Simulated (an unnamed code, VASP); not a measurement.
Given: the input of a run of VASP 6.6.1 on HfN.

INCAR

```
SYSTEM = HfN
ALGO = Normal ; EDIFF = 1E-7
EDIFFG = -0.005 ; ENCUT = 600
GGA = PS ; GGA_COMPAT = .False.
IBRION = 2 ; ISIF = 3
ISMEAR = -1 ; LASPH = .True.
LCHARG = .False. ; LREAL = .False.
LWAVE = .False. ; NELM = 120
NELMIN = 4 ; NSW = 80
PREC = Accurate ; SIGMA = 0.05
```

File KPOINTS:

```
k-points
0
Gamma
  10 10 10
  0 0 0
```

The input POSCAR:

```
HfN
1.0
    0.0000000000      2.2560000000      2.2560000000
    2.2560000000      0.0000000000      2.2560000000
    2.2560000000      2.2560000000      0.0000000000
Hf N
1 1
Direct
    0.0000000000      0.0000000000      0.0000000000
    0.5000000000      0.5000000000      0.5000000000
```

Potentials or basis: VASP PAW PBE potentials, release 64 (Hf_pv, N).

Launch:

```console
$ cat potpaw_PBE.64/Hf_pv/POTCAR potpaw_PBE.64/N/POTCAR > POTCAR
$ mpirun -np 1 vasp_std > vasp.out
```

Question: Translate it to the unnamed code. Potentials there: all-electron LAPW, scalar-relativistic.

Answer: As run (the cutoff follows the program's own potentials):

Contents of input.yaml:

```yaml
crystal:
  lattice:
    - [0.0, 2.256, 2.256]
    - [2.256, 0.0, 2.256]
    - [2.256, 2.256, 0.0]
  atoms:
    - { symbol: Hf, position: [0.0, 0.0, 0.0] }
    - { symbol: "N", position: [0.5, 0.5, 0.5] }
kpoints:
  mp_grid: { grid: [10, 10, 10] }
scf:
  occupations: { method: fermi_dirac, width: 0.05 }
hamiltonian:
  xc: pbesol
  pseudopotentials: { kind: all_electron, lapw: { basis_error: 0.001 } }
output:
  forces: true
  stress: true
relax:
  f_tol: 0.005
  max_steps: 60
  cell: {}
```

Potentials or basis: all-electron LAPW, scalar-relativistic.

Launch:

```bash
$ dft run input.yaml --threads 1 --pin off --max-ram 3072MiB --backend cpu --events-out ev --progress --plain --runs-dir out
```

Both were run:

|  | VASP | unnamed code | unnamed code less VASP |
| --- | --- | --- | --- |
| relaxed volume (Å³/atom) | 11.31 | 11.41 | +0.091 |
| relaxed length of the cell vector where the two differ most in proportion (Å) | 3.175 | 3.183 | +0.0085 |

VASP's potentials were made for PBE, not for PBEsol. The unnamed code ran all-electron here, and VASP with PAW potentials.

Neither program's run includes spin-orbit coupling.

How long it took:

|  | VASP | unnamed code |
| --- | --- | --- |
| wall time | not given | 28 s |
| run on | 1 core | 1 thread |
| processor | Intel Xeon 8259CL | AMD EPYC 7R43 (Zen 3) |
| launch command | `mpirun -np 1 vasp_std > vasp.out` | `dft run input.yaml --threads 1 --pin off --max-ram 3072MiB --backend cpu --events-out ev --progress --plain --runs-dir out` |

Each time is that of a single run on a shared host, so it is rough. The unnamed code's time covers its whole relaxation, of 4 steps. The unnamed code was a development build. These times show the scale of the cost.
